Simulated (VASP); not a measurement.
Runs of VASP 6.6.1 on Nb. The structure is that of space group Fm-3m (No. 225), or close to it. The cells are those of the table. 

```csv
cell,gap on the mesh (eV),pressure (GPa)
"a = 2.961 Å, angles 61.3°, 1 atom",none,-11.1
"a = 2.976, b = 2.976, c = 2.991 Å, angles 59.8, 59.8, 60.3°, 1 atom",none,-9.5
"a = 3.021 Å, angles 58.7°, 1 atom",none,(a)
"a = 2.976, b = 2.976, c = 2.961 Å, angles 60.2, 60.2, 59.7°, 1 atom",none,-8.0
```

Alike in all rows: task electric field gradients; level LDA; potentials or basis VASP PAW LDA potentials, release 64 (Nb_sv); no spin polarisation; k mesh 13 × 13 × 13; cutoff (eV) 400; smearing fermi-dirac 0.03 eV.

Fill in the values left out.

(a) -10.9.

Caveats: the cell stands under tension.

A k mesh can miss the band edges, and the runs leave out spin-orbit coupling on Nb.

A gap of «none» marks levels without a gap at the run's occupations.

Timing: 4 timed runs behind this took 35 to 57 s of wall time each, on one MPI rank of Intel Xeon (Emerald Rapids) or Intel Xeon 8481C. Launch command: `mpirun -np 1 vasp_std > vasp.out`. The hosts were shared with other jobs, which can slow a run.
